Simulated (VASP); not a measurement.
# SrBi2 (P1) in VASP: single point with r2SCAN

Aim: the single point of SrBi2 with r2SCAN.

Everything below comes from runs of VASP 6.6.1. Logs are shortened: lines on timing, memory, paths and dates and some standing lists are left out, and cuts for length are marked.

## (1) The cell of the first run

The typed cell holds 3 atoms: a = 4.912 Å, b = 4.854 Å, c = 4.905 Å, α = 61.31°, β = 61.08°, γ = 60.39°.

## (2) Single point, r2SCAN

POSCAR

```
SrBi2
1.0
   -0.0503590000      3.4640920000      3.4824300000
    3.4067690000     -0.0250430000      3.4571140000
    3.4516790000      3.4836860000     -0.0699530000
Sr Bi
1 2
Direct
    0.0181340000      0.9865720000      0.9792500000
    0.2364790000      0.2650540000      0.2274050000
    0.7502290000      0.7726640000      0.7135960000
```

INCAR.step1

```
PREC = Accurate
ENCUT = 550
ISMEAR = 1
SIGMA = 0.0175
LREAL = False
LASPH = True
NELM = 120
NBANDS = 27
GGA = PE
ALGO = Normal
EDIFF = 1E-5
LWAVE = True
LCHARG = False
GGA_COMPAT = False
```

INCAR.step2

```
PREC = Accurate
ENCUT = 550
EDIFF = 1E-6
ISMEAR = 1
SIGMA = 0.0175
LREAL = False
LASPH = True
NELM = 120
ALGO = Normal
ISIF = 2
LWAVE = False
LCHARG = True
METAGGA = R2SCAN
LMIXTAU = True
LELF = True
LVHAR = True
NBANDS = 27
ISTART = 1
GGA_COMPAT = False
```

KPOINTS

```
Automatic mesh
0
Gamma
  5 5 5
  0 0.5 0.5
```

Potentials or basis: VASP PAW PBE potentials, release 64 (Sr_sv, Bi_d).

On the command line:

```
cat potpaw_PBE.64/Sr_sv/POTCAR potpaw_PBE.64/Bi_d/POTCAR > POTCAR
cp INCAR.step1 INCAR
mpirun -np 1 vasp_std > vasp.out
cp INCAR.step2 INCAR
mpirun -np 1 vasp_std > vasp.out
```

OUTCAR:

```text
PREC = Accurate
   ENCUT = 550
   EDIFF = 1E-6
   ISMEAR = 1
   LREAL = False
   LASPH = True
   NELM = 120
   ISIF = 2
   METAGGA = R2SCAN
   ISTART = 1

 ion  position               nearest neighbor table
   1  0.018  0.987  0.979-   2 2.89   2 2.96   3 2.96   3 2.97   3 2.99   2 3.07   3 3.15   2 3.16

   2  0.236  0.265  0.227-   1 2.89   1 2.96   1 3.07   1 3.16   3 3.43   3 3.43   3 3.48   3 3.49
                             3 3.49   3 3.58
   3  0.750  0.773  0.714-   1 2.96   1 2.97   1 2.99   1 3.15   2 3.43   2 3.43   2 3.48   2 3.49
                             2 3.49   2 3.58

  Warning from LATTYP: Got some problem with cell dimensions!
  Tried to take original basis but could not verify dimensions!
  LATTYP: Found a triclinic cell.
 ALAT       =     4.9122080695
 B/A-ratio  =     0.9999305780
 C/A-ratio  =     0.9984501191
 COS(alpha) =     0.0091480756
 COS(beta)  =     0.4835709268
 COS(gamma) =     0.5118072581

  Lattice vectors:

 A1 = (   0.0503590000,  -3.4640920000,  -3.4824300000)
 A2 = (   3.4571280000,  -3.4891350000,  -0.0253160000)
 A3 = (  -3.4516790000,  -3.4836860000,   0.0699530000)

Analysis of symmetry for initial positions (statically):
=====================================================================
 Subroutine PRICEL returns:
 Original cell was already a primitive cell.

 Routine SETGRP: Setting up the symmetry group for a
 triclinic supercell.

 Subroutine GETGRP returns: Found  1 space group operations
 (whereof  1 operations were pure point group operations)
 out of a pool of  2 trial point group operations.

The static configuration has the point symmetry C_1 .

Analysis of symmetry for dynamics (positions and initial velocities):
=====================================================================
 Subroutine PRICEL returns:
 Original cell was already a primitive cell.

 Routine SETGRP: Setting up the symmetry group for a
 triclinic supercell.

 Subroutine GETGRP returns: Found  1 space group operations
 (whereof  1 operations were pure point group operations)
 out of a pool of  2 trial point group operations.

The dynamic configuration has the point symmetry C_1 .

 Subroutine INISYM returns: Found  1 space group operations
 (whereof  1 operations are pure point group operations),
 and found     1 'primitive' translations

----------------------------------------------------------------------------------------

                                     Primitive cell

  volume of cell :      84.3993

  direct lattice vectors                    reciprocal lattice vectors
    -0.050359000  3.464092000  3.482430000    -0.142675869  0.144209218  0.141642757
     3.406769000 -0.025043000  3.457114000     0.146612730 -0.142379183  0.143749583
     3.451679000  3.483686000 -0.069953000     0.142927336  0.142630650 -0.139812721

  length of vectors
     4.912208070  4.853693375  4.904594732     0.247417406  0.249862096  0.245599924

  position of ions in fractional coordinates (direct lattice)
     0.018134000  0.986572000  0.979250000
     0.236479000  0.265054000  0.227405000
     0.750229000  0.772664000  0.713596000

  ion indices of the primitive-cell ions
   primitive index   ion index
                 1           1
                 2           2
                 3           3

----------------------------------------------------------------------------------------

 KPOINTS: Automatic mesh

Automatic generation of k-mesh.
 Grid dimensions read from file:
 generate k-points for:    5    5    5

 Generating k-lattice:

  Cartesian coordinates                     Fractional coordinates (reciprocal lattice)
    -0.028535174  0.028841844  0.028328551     0.200000000 -0.000000000 -0.000000000
     0.029322546 -0.028475837  0.028749917    -0.000000000  0.200000000  0.000000000
     0.028585467  0.028526130 -0.027962544     0.000000000  0.000000000  0.200000000

  Length of vectors
     0.049483481  0.049972419  0.049119985

  Shift w.r.t. Gamma in fractional coordinates (k-lattice)
     0.000000000  0.500000000  0.500000000

 Subroutine IBZKPT returns following result:
 ===========================================

 Found     63 irreducible k-points:

 Following reciprocal coordinates:
            Coordinates               Weight
  0.000000  0.100000  0.100000      2.000000
  0.200000  0.100000  0.100000      2.000000
  0.400000  0.100000  0.100000      2.000000
 -0.400000  0.100000  0.100000      2.000000
 -0.200000  0.100000  0.100000      2.000000
  0.000000  0.300000  0.100000      2.000000
[... 16 lines left out ...]
  0.400000 -0.100000  0.100000      2.000000
 -0.400000 -0.100000  0.100000      2.000000
 [... further k-points ...]
   k-points           NKPTS =     63   k-points in BZ     NKDIM =     63   number of bands    NBANDS=     27
   number of dos      NEDOS =    301   number of ions     NIONS =      3
   total plane-waves  NPLWV =  64000
   dimension x,y,z NGX =    40 NGY =   40 NGZ =   40
   dimension x,y,z NGXF=    80 NGYF=   80 NGZF=   80
   ions per type =               1   2
   NGX,Y,Z   is equivalent  to a cutoff of  13.54, 13.70, 13.56 a.u.
   NGXF,Y,Z  is equivalent  to a cutoff of  27.07, 27.40, 27.12 a.u.
 SYSTEM =  unknown system
   PREC   = accura    normal or accurate (medium, high low for compatibility)
   ISTART =      1    job   : 0-new  1-cont  2-samecut
   ICHARG =      0    charge: 1-file 2-atom 10-const
   ISPIN  =      1    spin polarized calculation?
   LNONCOLLINEAR =      F non collinear calculations
   LSORBIT =      F    spin-orbit coupling
   LASPH  =      T    aspherical Exc in radial PAW
   ENCUT  =  550.0 eV  40.42 Ry    6.36 a.u.   9.39  9.28  9.38*2*pi/ulx,y,z
   NELM   =    120;   NELMIN=  2; NELMDL=  0     # of ELM steps
   EDIFF  = 0.1E-05   stopping-criterion for ELM
   LREAL  =      F    real-space projection
   EDIFFG = 0.1E-04   stopping-criterion for IOM
   NSW    =      0    number of steps for IOM
   IBRION =     -1    ionic relax: 0-MD 1-quasi-New 2-CG
   NFREE  =      0    steps in history (QN), initial steepest desc. (CG)
   ISIF   =      2    stress and relaxation
   ISYM   =      2    0-nonsym 1-usesym 2-fastsym
   POTIM  = 0.5000    time-step for ionic-motion
   TEBEG  =    0.0;   TEEND  =   0.0 temperature during run
   PSTRESS=    0.0 pullay stress
   NELECT =      40.0000    total number of electrons
   NUPDOWN=      -1.0000    fix difference up-down
   EMIN   =  10.00;   EMAX   =-10.00  energy-range for DOS
   EFERMI =   0.00;   METHOD = LEGACY
   ISMEAR =     1;   SIGMA  =   0.02  broadening in eV -4-tet -1-fermi 0-gaus
   EFERMI_NEDOS =   21; number of points for ismear=-14 and -15
   IALGO  =     38    algorithm
   IMIX   =      4    mixing-type and parameters
     AMIX     =   0.40;   BMIX     =  1.00
     AMIX_MAG =   1.60;   BMIX_MAG =  1.00
  volume/ion in A,a.u.               =      28.13       189.85
  Fermi-wavevector in a.u.,A,eV,Ry     =   1.276385  2.412019 22.166063  1.629160
  Thomas-Fermi vector in A             =   2.409044
   LORBIT       =      0    0 simple, 1 ext, 2 COOP (PROOUT), +10 PAW based schemes
   METAGGA = R2SCAN    functional components
   LHFCALC =     F    Hartree Fock is set to
   AEXX    =    0.0000 exact exchange contribution
   IVDW    =     0    specifies the selected vdW correction
   LEPSILON=     F    determine dielectric tensor
   LRPA    =     F    only Hartree local field effects (RPA)
 non-spin polarized calculation
 Methfessel and Paxton  Order N= 1 SIGMA  =   0.02
  energy-cutoff  :      550.00
  volume of cell :       84.40
 maximum number of plane-waves:      2492
 NGX is ok and might be reduce to    40
   NGX = 19   NGY = 19   NGZ = 19

 number of electron      40.0000000 magnetization

 Free energy of the ion-electron system (eV)
  ---------------------------------------------------
  ext. energy  EPLUGINS =         0.00000000
  ---------------------------------------------------
  free energy    TOTEN  =      -131.30688096 eV

  energy without entropy =     -131.30683856  energy(sigma->0) =     -131.30686683

 E-fermi :   7.3099     XC(G=0): -10.9593

 val. band max:        7.3092005773   @ k =   0.2000   0.1000   0.5000
 cond. band min:       7.3319011191   @ k =   0.2000   0.1000   0.1000
 fundamental gap:      0.0227005418
 Fermi energy:         7.3099192007

 k-point     1 :       0.0000    0.1000    0.1000
  band No.  band energies     occupation
      1     -29.3954      2.00000
      2     -16.4324      2.00000
      3     -16.4195      2.00000
      4     -16.4112      2.00000
      5     -16.3924      2.00000
      6     -16.3863      2.00000
[... 19 lines left out ...]
     26      12.7835      0.00000
     27      12.8798      0.00000

 k-point     2 :       0.2000    0.1000    0.1000
  band No.  band energies     occupation
      1     -29.3948      2.00000
      2     -16.4268      2.00000
      3     -16.4173      2.00000
      4     -16.4043      2.00000
      5     -16.3874      2.00000
      6     -16.3701      2.00000
[... 19 lines left out ...]
     26      12.6931      0.00000
     27      13.1505      0.00000

 k-point     3 :       0.4000    0.1000    0.1000
  band No.  band energies     occupation
      1     -29.3922      2.00000
      2     -16.3946      2.00000
      3     -16.3850      2.00000
      4     -16.3615      2.00000
      5     -16.3378      2.00000
      6     -16.3111      2.00000
[... 19 lines left out ...]
     26      13.7778      0.00000
     27      14.9299      0.00000

 k-point     4 :      -0.4000    0.1000    0.1000
  band No.  band energies     occupation
      1     -29.3912      2.00000
      2     -16.3757      2.00000
      3     -16.3637      2.00000
      4     -16.3202      2.00000
      5     -16.3149      2.00000
      6     -16.3018      2.00000
[... 19 lines left out ...]
     26      14.3039      0.00000
     27      15.0394      0.00000
[... 516 lines left out ...]
      4     -16.3869      2.00000
      5     -16.3655      2.00000
      6     -16.3392      2.00000
[... 19 lines left out ...]
     26      12.5515      0.00000
     27      13.7164      0.00000

 k-point    23 :       0.4000   -0.1000    0.1000
  band No.  band energies     occupation
      1     -29.3912      2.00000
      2     -16.3790      2.00000
      3     -16.3687      2.00000
      4     -16.3479      2.00000
      5     -16.3204      2.00000
      6     -16.3037      2.00000
[... 19 lines left out ...]
     26      13.9986      0.00000
     27      14.7075      0.00000

 k-point    24 :      -0.4000   -0.1000    0.1000
  band No.  band energies     occupation
      1     -29.3912      2.00000
      2     -16.3867      2.00000
      3     -16.3654      2.00000
      4     -16.3415      2.00000
      5     -16.3228      2.00000
      6     -16.3062      2.00000
[... 19 lines left out ...]
     26      13.9968      0.00000
     27      14.8033      0.00000

 [... further k-points ...]

------------------------ aborting loop because EDIFF is reached ----------------------------------------

  FORCE on cell =-STRESS in cart. coord.  units (eV):
  Direction    XX          YY          ZZ          XY          YZ          ZX
  --------------------------------------------------------------------------------------
  -------------------------------------------------------------------------------------
  Total       10.9159107     11.0553330     11.2484323      0.6636958      0.1898879      1.0774658
  in kB      207.2199451    209.8666398    213.5323003     12.5991321      3.6046976     20.4538508
  external PRESSURE =     210.2062951 kB  Pullay stress =       0.0000000 kB

 VOLUME and BASIS-vectors are now :
 -----------------------------------------------------------------------------
  energy-cutoff  :      550.00
  volume of cell :       84.40
      direct lattice vectors                 reciprocal lattice vectors
    -0.050359000  3.464092000  3.482430000    -0.142675869  0.144209218  0.141642757
     3.406769000 -0.025043000  3.457114000     0.146612730 -0.142379183  0.143749583
     3.451679000  3.483686000 -0.069953000     0.142927336  0.142630650 -0.139812721

 POSITION                                       TOTAL-FORCE (eV/Angst)
 -----------------------------------------------------------------------------------
      6.74017      3.44951      3.40534         0.792307     -1.242441      0.373311
      1.67600      1.60475      1.72394        -0.340185      0.967193      0.099137
      5.05761      5.06546      5.23389        -0.452123      0.275249     -0.472448
 -----------------------------------------------------------------------------------
    total drift:                               -0.000021      0.000603      0.000511

  FREE ENERGIE OF THE ION-ELECTRON SYSTEM (eV)
  ---------------------------------------------------
  free  energy   TOTEN  =      -131.3068809630 eV

  energy  without entropy=     -131.3068385642  energy(sigma->0) =     -131.30686683
```

Wall time 14 min (1 thread of Intel Xeon Platinum 8375C at 2.90GHz (Ice Lake), shared host); peak memory 0.34 GiB.

What came out:

```
Free energy            : -131.3069 eV
Pressure               : 21.0 GPa
Largest force          : 1.520 eV/Å
Band gap on the k mesh : zero (bands 20 and 21 overlap by 1.93 eV)
```

Forces in eV/Å, atoms in the order of the input:
```
Sr   0.792 -1.242  0.373
Bi  -0.340  0.967  0.099
Bi  -0.452  0.275 -0.472
```

Caveat: the cell stands under pressure; the PAW data sets were made with another functional, which shifts forces and pressure a little; spin-orbit coupling is left out, which moves the levels of the heavy elements.

The gap in the log of VASP goes by the Fermi energy; the results here count the filled bands.